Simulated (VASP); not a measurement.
A run of VASP 6.6.1 is set up as follows.

The input INCAR:

```
  PREC = Accurate
  ENCUT = 600
  EDIFF = 1E-7
  ISMEAR = 0
  SIGMA = 0.1
  LREAL = False
  LASPH = True
  NELM = 80
  ALGO = Normal
  ISIF = 3
  LWAVE = False
  LCHARG = False
  GGA = PE
  IBRION = 2
  NSW = 100
  EDIFFG = -0.01
```

File KPOINTS:

```
Automatic mesh
0
Gamma
  6 6 6
```

File POSCAR:

```
Ca2Al2O3
1.0
    2.6940625560      1.5554177419      4.1927327998
   -2.6940625560      1.5554177419      4.1927327998
    0.0000000000     -3.1108354839      4.1927327998
Ca Al O
2 2 3
Direct
    0.0000000000      0.0000000000      0.0000000000
    0.5000000000      0.5000000000      0.5000000000
    0.7576507455      0.7576507455      0.7576507455
    0.2423492545      0.2423492545      0.2423492545
    0.5000000000      0.9540105046      0.0459894954
    0.9540105046      0.0459894954      0.5000000000
    0.0459894954      0.5000000000      0.9540105046
```

Potentials or basis: VASP PAW PBE potentials, release 64 (Ca_sv, Al, O).

The run is started by

```bash
$ cat potpaw_PBE.64/Ca_sv/POTCAR potpaw_PBE.64/Al/POTCAR potpaw_PBE.64/O/POTCAR > POTCAR
$ mpirun -np 1 vasp_std > vasp.out
```

Q: Estimate the band gap on the k mesh.

A: Zero (bands 22 and 23 overlap by 0.45 eV).

Forces on the atoms (eV/Å):
```
Ca   0.000  0.000  0.000
Ca   0.000  0.000  0.000
Al   0.000  0.000 -0.009
Al   0.000  0.000  0.009
O   -0.004  0.007  0.000
O    0.008  0.000  0.000
O   -0.004 -0.007  0.000
```

Caveat: the relaxation stopped at its first step, so nothing moved.

Timing: the PBE cell relaxation behind this (7 atoms in its input) took 2.2 min (wall time) on one MPI rank of AMD EPYC 9R14 (Zen 4). The host was shared with other jobs.
